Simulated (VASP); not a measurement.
Al:

```
Al
1.0
     2.02481    2.02481    0.00000
    -2.02481    2.02481    0.00000
     0.00000    2.02481    2.02481
Al
1
Direct
  0.00000 0.00000 0.00000
```

* Program: VASP 6.6.1
* Task: relaxation of cell and atoms
* Functional: r2SCAN
* Potentials or basis: VASP PAW PBE potentials, release 64 (Al)
* Cutoff: 550 eV
* k mesh: 14 × 14 × 14
* Occupations: fermi-dirac, width 0.1 eV
* Spin: no spin polarisation

At the start: pressure -4.0 GPa; volume 16.60 Å³/atom.

Task: How do energy, volume and symmetry change on relaxing?

Result: Over 18 steps the energy falls by 10.2 meV/atom and the volume is 15.83 Å³/atom (-4.7 %); space group Fm-3m (No. 225, to 0.1 Å) before and after.

The path:
```tsv
step	energy change (eV)	largest force (eV/Å)	pressure (GPa)	volume (Å³)
1	0.0000	0.0000	-3.97	16.60
2	-0.0095	0.0000	1.20	15.63
3	-0.0102	0.0000	0.04	15.82
4	-0.0102	0.0000	-0.05	15.84
5	-0.0102	0.0000	-0.05	15.84
6	-0.0102	0.0000	-0.05	15.84
7	-0.0102	0.0000	-0.05	15.84
8	-0.0102	0.0000	-0.05	15.84
9	-0.0102	0.0000	-0.05	15.84
10	-0.0102	0.0000	-0.05	15.84
11	-0.0102	0.0000	-0.05	15.84
12	-0.0102	0.0000	-0.05	15.84
13	-0.0102	0.0000	-0.05	15.84
14	-0.0102	0.0000	-0.04	15.84
15	-0.0102	0.0000	-0.04	15.84
16	-0.0102	0.0000	-0.02	15.83
17	-0.0102	0.0000	0.02	15.83
18	-0.0102	0.0000	0.01	15.83
```

Final structure:
```yaml
crystal:
  lattice:
    - [1.99288, 1.99288, 0.00000]
    - [-1.99288, 1.99288, 0.00000]
    - [0.00000, 1.99288, 1.99288]
  atoms:
    - { symbol: Al, position: [0.00000, 0.00000, 0.00000] }
```

Caveat: the PAW data sets were made with another functional, which shifts forces and pressure a little.

The r2SCAN cell relaxation behind this took 5.3 min on one MPI rank of Intel Xeon (Emerald Rapids). The command was `mpirun -np 1 vasp_std > vasp.out`. The host was shared, so the time is rough.
